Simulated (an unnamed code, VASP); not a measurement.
# One calculation of Si16B, two programs

```
CELL_PARAMETERS angstrom
0.00000 5.43000 5.43000
5.43000 0.00000 5.43000
5.43000 5.43000 0.00000
ATOMIC_POSITIONS crystal
Si 0.00278 0.99858 0.00265
Si 0.13333 0.12754 0.11760
Si 0.00571 0.99753 0.49143
Si 0.10223 0.13455 0.62995
Si 0.00575 0.50256 0.99472
Si 0.12542 0.62661 0.12542
Si 0.99569 0.50653 0.49819
Si 0.12697 0.62585 0.62023
Si 0.50879 0.99830 0.99663
Si 0.62663 0.13407 0.12512
Si 0.48527 0.00199 0.50928
Si 0.63092 0.13404 0.61549
Si 0.49856 0.50774 0.99868
Si 0.63130 0.62590 0.12131
Si 0.49986 0.50727 0.49476
Si 0.62300 0.62526 0.62615
B 0.74602 0.17834 0.79213
```

Alike in both runs: functional PBEsol; k mesh 2 × 2 × 2; occupations fermi-dirac, width 0.02 eV; collinear spin.

The unnamed code relaxed the structure, and its values are those at the end. VASP's run is a single point on that final structure, the one shown.

```csv
,VASP,unnamed code
version,VASP 6.6.1,unnamed code
potentials or method,"VASP PAW PBE potentials, release 64 (Si, B)","scalar-relativistic, plane waves, PAW"
plane-wave cutoff (eV),420,420
valence electrons in the cell,67,67
```

|  | VASP | unnamed code | unnamed code less VASP |
| --- | --- | --- | --- |
| rms of the force components (eV/Å) | 0.005 | 0.004 | -0.0010 |
| net moment per atom (μB) | 0.00 | 0.00 | 0.000 |

VASP's potentials were made for PBE, not for PBEsol, and the unnamed code warns of the same on its side. The unnamed code's warnings: filled band counts differ across k points, seeded moment not kept.

The k mesh is coarse, so the values compare programs but aren't converged.

How long it took:

|  | unnamed code | VASP |
| --- | --- | --- |
| wall time | 231 s | not given |
| run on | 1 thread | 1 core |
| processor | Arm Neoverse V1 | Intel Xeon Platinum 8259CL (Skylake/Cascade Lake) |
| launch command | `dft run input.yaml --threads 1 --pin off --max-ram 3072MiB --backend cpu --events-out ev --progress --plain --runs-dir out` | `mpirun -np 1 vasp_std > vasp.out` |

Each run was timed once on a shared host, so it is rough. The unnamed code's time covers its whole relaxation, of 12 steps. The unnamed code was a development build.
